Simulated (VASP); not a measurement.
GaSb, 2 atoms in the cell. It takes space group F-43m (No. 216, cubic). The conventional cell has a = 6.316 Å, b = 6.316 Å, c = 6.316 Å, α = 90.00°, β = 90.00°, γ = 90.00°. Within 3.6 Å of Ga (site symmetry -43m) lie 4 Sb at 2.73 Å. Within 3.6 Å of Sb (site symmetry -43m) lie 4 Ga at 2.73 Å.  This cell differs from its parent crystal: strain +3.0%.

```yaml
Program: VASP 6.6.1
Task: single point
Functional: HSE06
Potentials_or_basis: VASP PAW PBE potentials, release 64 (Ga_d, Sb)
Cutoff: 520 eV
k_mesh: 6 × 6 × 6
Occupations: fermi-dirac, width 0.02 eV
Spin: no spin polarisation
Dipole_correction: no
Grid_for_exact_exchange_PRECFOCK: Normal
Further_INCAR_settings: ALGO = Normal; EDIFF = 1e-06; NBANDS = 16
Share_of_exact_exchange: 0.25
Screening_parameter: 0.2079 1/Å
```

Potentials or basis: VASP PAW PBE potentials, release 64 (Ga_d, Sb).

Launch:

```bash
$ cat potpaw_PBE.64/Ga_d/POTCAR potpaw_PBE.64/Sb/POTCAR > POTCAR
$ cp INCAR.step1 INCAR
$ mpirun -np 1 vasp_std > vasp.out
$ cp INCAR.step2 INCAR
$ mpirun -np 1 vasp_std > vasp.out
```

Hardware: 1 thread of Intel(R) Xeon(R) Platinum 8259CL CPU @ 2.50GHz (Skylake/Cascade Lake) (shared host).

**Question.** Estimate the wall time of this run.

**Answer.** It took 77 min on 1 thread of Intel(R) Xeon(R) Platinum 8259CL CPU @ 2.50GHz (Skylake/Cascade Lake) (shared host), peak memory 0.35 GiB. Counts: k points 16.
